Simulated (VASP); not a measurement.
Input of a VASP 6.6.1 run:

The input INCAR:

```
SYSTEM = KBr
PREC = Accurate
ENCUT = 500
EDIFF = 1E-6
ISMEAR = 0
SIGMA = 0.1
LREAL = .FALSE.
LASPH = .TRUE.
NELM = 120
ALGO = Normal
ISIF = 2
LWAVE = .FALSE.
LCHARG = .FALSE.
GGA = PE
NBANDS = 15
GGA_COMPAT = .FALSE.
```

Contents of KPOINTS:

```
regular mesh
0
G
  6 6 4
  0 0 0
```

The input POSCAR:

```
KBr
1.0
    4.5276640054      0.0000000000      0.0000000000
   -2.2638320027      3.9210720484      0.0000000000
    0.0000000000      0.0000000000      4.2348611852
K Br
1 1
Direct
    0.0000000000      0.0000000000      0.4022730248
    0.3333333333      0.6666666667      0.9178290252
```

Potentials or basis: VASP PAW PBE potentials, release 64 (K_sv, Br).

Launch:

```sh
$ cat potpaw_PBE.64/K_sv/POTCAR potpaw_PBE.64/Br/POTCAR > POTCAR
$ mpirun -np 1 vasp_std > vasp.out
```

Question: What does it give for the largest force?

Answer: 0.068 eV/Å.

Question: Estimate the pressure.

Answer: 0.1 GPa.

Question: Predict the band gap on the k mesh.

Answer: 4.12 eV (least direct gap 4.13 eV).

Stress tensor (GPa, compression positive):
```
 0.26  0.00  0.00
 0.00  0.26  0.00
 0.00  0.00 -0.21
```

A k mesh can miss the band edges.

The PBE single point behind this (2 atoms in its input) took 33 s (wall time) on one MPI rank of Intel Xeon 6975P-C (Granite Rapids). The host was shared with other jobs, which can slow a run.
